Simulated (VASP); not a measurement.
# Ni: single point with PBE

The system is Ni.

```
CELL_PARAMETERS angstrom
-1.48344 1.48344 1.25866
1.48344 -1.48344 1.25866
1.48344 1.48344 -1.25866
ATOMIC_POSITIONS crystal
Ni 0.50000 0.50000 0.00000
```

```yaml
Program: VASP 6.6.1
Task: single point
Functional: PBE
Potentials_or_basis: VASP PAW PBE potentials, release 64 (Ni_sv_GW)
Cutoff: 690 eV
k_mesh: 8 × 8 × 8
Occupations: gaussian, width 0.1 eV
Spin: collinear spin, ferromagnetic start
Starting_moments: "[0.93] μB"
```

```
Pressure                                              : -0.8 GPa
Net moment                                            : 0.71 μB per cell
Site moments                                          : Ni +0.75 μB
Valence electrons inside the program's atomic spheres : Ni 16.34
```

Stress tensor (GPa, compression positive):
```
-0.84  0.00  0.00
 0.00 -0.84  0.00
 0.00  0.00 -0.68
```

Levels at points of the mesh, in eV from the Fermi level:
Spin up:
```tsv
k point	band 6	band 7	band 8	band 9	band 10	band 11	band 12	band 13
(0.00, 0.00, 0.00)	-2.99	-2.10	-2.10	-1.90	-0.65	23.85	23.85	28.31
(0.50, 0.00, 0.00)	-3.65	-1.13	-0.67	-0.37	0.68	6.92	17.57	18.11
(0.50, 0.50, 0.00)	-2.63	-1.97	-1.05	-0.70	-0.39	4.94	21.77	23.46
(0.50, 0.50, 0.50)	-4.30	-0.57	-0.57	-0.41	7.43	7.43	13.70	14.27
```
Spin down:
| k point | band 6 | band 7 | band 8 | band 9 | band 10 | band 11 | band 12 | band 13 |
| --- | --- | --- | --- | --- | --- | --- | --- | --- |
| (0.00, 0.00, 0.00) | -2.07 | -1.31 | -1.31 | -1.08 | -0.12 | 23.76 | 23.76 | 28.59 |
| (0.50, 0.00, 0.00) | -2.90 | -0.57 | 0.23 | 0.63 | 0.65 | 7.31 | 17.52 | 18.21 |
| (0.50, 0.50, 0.00) | -1.89 | -1.10 | -0.75 | -0.53 | 0.49 | 5.51 | 21.67 | 23.60 |
| (0.50, 0.50, 0.50) | -3.79 | 0.30 | 0.30 | 0.68 | 7.45 | 7.45 | 13.82 | 14.32 |

Run time: 46 s on 1 thread of AMD EPYC 9R14 (Zen 4) (shared host), peak memory 0.15 GiB.

Caveat: the k points lie up to 0.41 Å⁻¹ apart.
